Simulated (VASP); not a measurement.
The system is Ga3Sb2As.

```
CELL_PARAMETERS angstrom
4.27536 0.00000 0.00000
-2.13768 3.70257 0.00000
0.00000 0.00000 21.13521
ATOMIC_POSITIONS crystal
Ga 0.33333 0.66667 0.33941
Ga 0.33333 0.66667 0.66693
Ga 0.33333 0.66667 0.99391
Ga 0.66667 0.33333 0.16693
Ga 0.66667 0.33333 0.49391
Ga 0.66667 0.33333 0.83941
Sb 0.33333 0.66667 0.12184
Sb 0.33333 0.66667 0.79401
Sb 0.66667 0.33333 0.29401
Sb 0.66667 0.33333 0.62184
As 0.33333 0.66667 0.45789
As 0.66667 0.33333 0.95790
```

Base run:

```yaml
Program: VASP 6.6.1
Functional: PBE
Potentials_or_basis: VASP PAW PBE potentials, release 64 (Ga_d, Sb, As)
Cutoff: 520 eV
k_mesh: 6 × 6 × 1
Occupations: gaussian, width 0.2 eV
Spin: no spin polarisation
```

Its results: band gap on the k mesh 0.21 eV; pressure 0.2 GPa; largest force 0.066 eV/Å.

The run is repeated on the same cell with these changes: k mesh from 6 × 6 × 1 to 12 × 12 × 2; occupations from gaussian, width 0.2 eV to gaussian, width 0.01 eV. What comes out?

Band gap on the k mesh zero (filled and empty bands touch); pressure 0.1 GPa; largest force 0.009 eV/Å.

Caveats: semilocal functionals underestimate gaps, and a narrow one can read as zero; spin-orbit coupling is left out, which moves the levels of the heavy elements.

A k mesh can miss the band edges.

Time and hardware: of two timed runs behind this (PBE single point; inputs of 12 atoms), the shorter needed 4.1 min of wall time and the longer 28 min, on one MPI rank of Intel Xeon 8259CL or Intel Xeon Platinum 8259CL (Skylake/Cascade Lake). Launch command: `mpirun -np 1 vasp_std > vasp.out`. The hosts were shared, so the times are rough.
